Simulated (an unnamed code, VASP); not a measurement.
## Two plane-wave programs on SnMo2

```xyz
3
Lattice="4.4966 0.0000 0.0000 -2.2483 3.8942 0.0000 0.0000 0.0000 3.0915" Properties=species:S:1:pos:R:3 pbc="T T T"
Sn    0.0000    0.0000    0.0000
Mo    0.0000    2.5961    1.5458
Mo    2.2483    1.2981    1.5458
```

Alike in both runs: task relaxation of cell and atoms; functional PBE; k mesh 12 × 12 × 16; occupations gaussian, width 0.1 eV; no spin polarisation.

```csv
,VASP,unnamed code
version,VASP 6.6.1,unnamed code
potentials or method,"VASP PAW PBE potentials, release 64 (Sn_d, Mo_sv)","scalar-relativistic, plane waves, PAW"
plane-wave cutoff (eV),600,420
valence electrons in the cell,42,42
```

VASP gave:

| Item | Value |
| --- | --- |
| gap on the k mesh at the Fermi level, each at its own relaxed structure (eV) | none |
| relaxed volume (Å³/atom) | 18.05 |
| relaxed length of the cell vector where the two differ most in proportion (Å) | 4.513 |

Question: What did the unnamed code give for the same quantities?

Answer: gap on the k mesh at the Fermi level, each at its own relaxed structure (eV): none; relaxed volume (Å³/atom): 18.03; relaxed length of the cell vector where the two differ most in proportion (Å): 4.510.

A gap of «none» marks a metal or a gap that the smearing closes.

Run times:

|  | VASP | unnamed code |
| --- | --- | --- |
| wall time | not given | 76 s |
| run on | 1 core | 1 thread |
| processor | AMD EPYC 7R13 | Arm Neoverse V2 |
| launch command | `mpirun -np 1 vasp_std > vasp.out` | `dft run input.yaml --threads 1 --pin off --max-ram 2560MiB --backend cpu --events-out ev --progress --plain --runs-dir out` |

Each run was timed once on a shared host, so it is rough. The unnamed code's time covers its whole relaxation, of 6 steps. The unnamed code was a development build.
